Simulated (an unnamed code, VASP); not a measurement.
**Two plane-wave programs on NbSiO4**

INCAR

```
ALGO     = Normal         # electronic algorithm
EDIFF    = 1E-6           # SCF threshold, eV
EDIFFG   = -0.04          # ionic threshold
ENCUT    = 600            # plane-wave cutoff, eV
GGA      = PE             # functional
IBRION   = 2              # ionic algorithm
ISIF     = 3              # what is computed and relaxed
ISMEAR   = 0              # smearing method
LASPH    = T              # aspherical terms in the spheres
LCHARG   = F              # write CHGCAR
LREAL    = F              # projectors in reciprocal space
LWAVE    = F              # write WAVECAR
NELM     = 60             # most SCF steps
NSW      = 90             # ionic steps
PREC     = Accurate       # precision mode
SIGMA    = 0.1            # smearing width, eV
```

KPOINTS

```
k-points
0
Gamma
  6 6 4
```

File POSCAR:

```
NbSiO4
1.0
    3.1967274900      0.0000000000      0.0000000000
   -1.5983637500      2.7684472200      0.0000000000
    0.0000000000      0.0000000000      6.4983526100
Nb Si O
1 1 4
Direct
    0.0000000000      0.0000000000      0.5000000000
    0.0000000000      0.0000000000      0.0000000000
    0.3333333300      0.6666666700      0.7595900300
    0.3333333300      0.6666666700      0.2404099700
    0.6666666700      0.3333333300      0.7595900300
    0.6666666700      0.3333333300      0.2404099700
```

Input for the unnamed code:

```yaml
crystal:
  lattice:
    - [3.19672749, 0.0, 0.0]
    - [-1.59836375, 2.76844722, 0.0]
    - [0.0, 0.0, 6.49835261]
  atoms:
    - { symbol: Nb, position: [0.0, 0.0, 0.5] }
    - { symbol: Si, position: [0.0, 0.0, 0.0] }
    - { symbol: O, position: [0.33333333, 0.66666667, 0.75959003] }
    - { symbol: O, position: [0.33333333, 0.66666667, 0.24040997] }
    - { symbol: O, position: [0.66666667, 0.33333333, 0.75959003] }
    - { symbol: O, position: [0.66666667, 0.33333333, 0.24040997] }
basis:
  ecutwfc: 420
kpoints:
  mp_grid: { grid: [6, 6, 4] }
hamiltonian:
  xc: pbe
scf:
  occupations: { method: gaussian, width: 0.1 }
  lower_state_search: "off"
output:
  forces: true
  stress: true
  eigenvalues: true
relax:
  adjacent_minimum: "off"
  f_tol: 0.04
  max_steps: 70
  cell: { stress_tol: 0.4 }
```

Change from the starting cell: species swapped into the TiCrB4 type (P6/mmm, No. 191).

Alike in both runs: task relaxation of cell and atoms; functional PBE; k mesh 6 × 6 × 4; occupations gaussian, width 0.1 eV; no spin polarisation.

|  | VASP | unnamed code |
| --- | --- | --- |
| version | VASP 6.6.1 | unnamed code |
| potentials or method | VASP PAW PBE potentials, release 64 (Nb_sv, Si, O) | scalar-relativistic, plane waves, PAW |
| plane-wave cutoff (eV) | 600 | 420 |
| valence electrons in the cell | 41 | 41 |

The unnamed code gave:

| Property | Result |
| --- | --- |
| gap on the k mesh at the Fermi level, each at its own relaxed structure (eV) | none |
| relaxed volume (Å³/atom) | 9.62 |
| relaxed length of the cell vector where the two differ most in proportion (Å) | 3.627 |

**Question.** What did VASP give for the same quantities?

**Answer.** gap on the k mesh at the Fermi level, each at its own relaxed structure (eV): none; relaxed volume (Å³/atom): 9.61; relaxed length of the cell vector where the two differ most in proportion (Å): 3.624.

A gap of «none» marks a metal or a gap that the smearing closes.

The k mesh is coarse, so the values compare programs but aren't converged.

Cost of the runs:

|  | unnamed code | VASP |
| --- | --- | --- |
| wall time | 57 s | not given |
| run on | 1 thread | 1 core |
| processor | Intel Xeon at 2.5 GHz (Skylake/Cascade Lake) | Intel Xeon 6975P-C (Granite Rapids) |
| launch command | `dft run input.yaml --threads 1 --pin off --max-ram 2560MiB --backend cpu --events-out ev --progress --plain --runs-dir out` | `mpirun -np 1 vasp_std > vasp.out` |

Each run was timed once on a shared host, so it is rough. The unnamed code's time covers its whole relaxation, of 13 steps. The unnamed code was a development build. These times show the scale of the cost.
